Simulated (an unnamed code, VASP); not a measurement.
# Two plane-wave programs on BN

```
B N
1.0
     2.62029    0.00000    0.00000
    -1.31014    2.26923    0.00000
     0.00000    0.00000    4.08151
B N
2 2
Direct
  0.66667 0.33333 0.99980
  0.33333 0.66667 0.49980
  0.66667 0.33333 0.62520
  0.33333 0.66667 0.12520
```

Change from the starting cell: strain +0.030 along x and y, -0.030 along z, atoms carried along.

Alike in both runs: task single point; functional r2SCAN; k mesh 12 × 12 × 6; occupations gaussian, width 0.05 eV; no spin polarisation.

```csv
,VASP,unnamed code
version,VASP 6.6.1,unnamed code
potentials or method,"VASP PAW PBE potentials, release 64 (B_h, N_h)","scalar-relativistic, plane waves, PAW"
plane-wave cutoff (eV),1460,500
valence electrons in the cell,16,16
```

|  | VASP | unnamed code | unnamed code less VASP |
| --- | --- | --- | --- |
| gap on the k mesh at the Fermi level (eV) | 5.97 | 5.98 | +0.016 |
| least direct gap on the mesh (eV) | 8.29 | 8.30 | +0.009 |
| pressure (GPa) | -9.1 | -8.7 | +0.40 |
| traceless stress, the component that is largest in VASP (GPa) | 38.49 | 38.42 | -0.077 |
| rms of the force components (eV/Å) | 0.055 | 0.055 | +0.0001 |

VASP's potentials were made for PBE, not for r2SCAN. Atom by atom the forces differ by 0.000 eV/Å (rms over components).

How long it took:

- unnamed code: 1.2 s of wall time on 2 threads of an Intel Xeon 6975P-C (Granite Rapids), started by `dft run input.yaml --threads 2 --pin off --max-ram 5120MiB --backend cpu --events-out ev --progress --plain --runs-dir out`.

Each time is that of a single run on a host shared with other jobs, which can slow it. A run may also have computed things that aren't shown. The unnamed code was a development build. These times show the scale of the cost.
